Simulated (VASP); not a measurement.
Here is a VASP 6.6.1 calculation.

File INCAR:

```
PREC = Accurate ; ENCUT = 600
EDIFF = 1E-6 ; ISMEAR = -1
SIGMA = 0.1 ; LREAL = False
LASPH = True ; NELM = 120
ALGO = Normal ; ISIF = 2
LWAVE = False ; LCHARG = False
GGA = CA ; NBANDS = 10
GGA_COMPAT = False
```

Contents of KPOINTS:

```
Automatic mesh
0
Gamma
  12 12 12
```

POSCAR

```
Fe
1.0
   -1.4330000000      1.4330000000      1.4330000000
    1.4330000000     -1.4330000000      1.4330000000
    1.4330000000      1.4330000000     -1.4330000000
Fe
1
Direct
    0.0000000000      0.0000000000      0.0000000000
```

Potentials or basis: VASP PAW LDA potentials, release 64 (Fe).

Command:

```bash
$ cat potpaw_LDA.64/Fe/POTCAR > POTCAR
$ mpirun -np 1 vasp_std > vasp.out
```

Question: What does it give for the pressure?

Answer: -37.8 GPa.

Question: Predict the band gap on the k mesh.

Answer: Zero (bands 4 and 5 overlap by 1.83 eV).

Caveat: the cell stands under tension; the run has no spin polarisation. Spin polarisation is off, so any magnetic state and its effect on volume and gap are missing.

Timing: the LDA single point behind this took 7.5 s (wall time) on one MPI rank of Intel Xeon Platinum 8259CL (Skylake/Cascade Lake). The host was shared with other jobs, which can slow a run.
